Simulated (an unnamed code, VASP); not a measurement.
## Two plane-wave programs on C

Contents of INCAR:

```
ALGO = Normal ; EDIFF = 1E-6
EDIFFG = -0.04 ; ENCUT = 600
GGA = PE ; IBRION = 2
ISIF = 3 ; ISMEAR = 0
LASPH = True ; LCHARG = False
LREAL = False ; LWAVE = False
NELM = 100 ; NSW = 90
PREC = Accurate ; SIGMA = 0.1
```

File KPOINTS:

```
k-points
0
Gamma
  6 6 2
```

The input POSCAR:

```
C
1.0
    2.6478986000      0.0000000000      0.0000000000
   -1.3239493000      2.2931474500      0.0000000000
    0.0000000000      0.0000000000      9.3406367700
C
10
Direct
    0.3333333300      0.6666666700      0.5790258200
    0.6666666700      0.3333333300      0.0790258200
    0.0000000000      0.0000000000      0.7500000000
    0.3333333300      0.6666666700      0.9209741800
    0.0000000000      0.0000000000      0.2500000000
    0.6666666700      0.3333333300      0.4209741800
    0.3333333300      0.6666666700      0.7500000000
    0.0000000000      0.0000000000      0.5000000000
    0.6666666700      0.3333333300      0.2500000000
    0.0000000000      0.0000000000      0.0000000000
```

Input for the unnamed code:

```yaml
crystal:
  lattice:
    - [2.6478986, 0.0, 0.0]
    - [-1.3239493, 2.29314745, 0.0]
    - [0.0, 0.0, 9.34063677]
  atoms:
    - { symbol: C, position: [0.33333333, 0.66666667, 0.57902582] }
    - { symbol: C, position: [0.66666667, 0.33333333, 0.07902582] }
    - { symbol: C, position: [0.0, 0.0, 0.75] }
    - { symbol: C, position: [0.33333333, 0.66666667, 0.92097418] }
    - { symbol: C, position: [0.0, 0.0, 0.25] }
    - { symbol: C, position: [0.66666667, 0.33333333, 0.42097418] }
    - { symbol: C, position: [0.33333333, 0.66666667, 0.75] }
    - { symbol: C, position: [0.0, 0.0, 0.5] }
    - { symbol: C, position: [0.66666667, 0.33333333, 0.25] }
    - { symbol: C, position: [0.0, 0.0, 0.0] }
basis:
  ecutwfc: 420
kpoints:
  mp_grid: { grid: [6, 6, 2] }
hamiltonian:
  xc: pbe
scf:
  occupations: { method: gaussian, width: 0.1 }
  lower_state_search: "off"
output:
  forces: true
  stress: true
  eigenvalues: true
relax:
  adjacent_minimum: "off"
  f_tol: 0.04
  max_steps: 70
  cell: { stress_tol: 0.4 }
```

Alike in both runs: task relaxation of cell and atoms; functional PBE; k mesh 6 × 6 × 2; occupations gaussian, width 0.1 eV; no spin polarisation.

|  | VASP | unnamed code |
| --- | --- | --- |
| version | VASP 6.6.1 | unnamed code |
| potentials or method | VASP PAW PBE potentials, release 64 (C), cutoff 600 eV | scalar-relativistic, plane waves, PAW |
| valence electrons in the cell | 40 | 40 |

```tsv
	VASP	unnamed code	unnamed code less VASP
gap on the k mesh at the Fermi level, each at its own relaxed structure (eV)	none	none	-
relaxed volume (Å³/atom)	7.51	9.91	+2.396
relaxed cell length with the largest relative difference (Å)	13.664	18.066	+4.4017
```

A gap of «none» marks a metal or a gap that the smearing closes. One of these differences is far larger than is usual between the two programs; its cause wasn't traced.

The k mesh is coarse, so the values compare programs but aren't converged. Noted on VASP's run: the volume moved by over 15 %.

Run times:

- unnamed code: 144 s of wall time on 1 thread of an Intel Xeon at 2.5 GHz (Skylake/Cascade Lake), started by `dft run input.yaml --threads 1 --pin off --max-ram 2560MiB --backend cpu --events-out ev --progress --plain --runs-dir out`.

Each time is that of a single run on a host shared with other jobs, which can slow it. The unnamed code's time covers its whole relaxation, of 33 steps. The unnamed code was a development build.
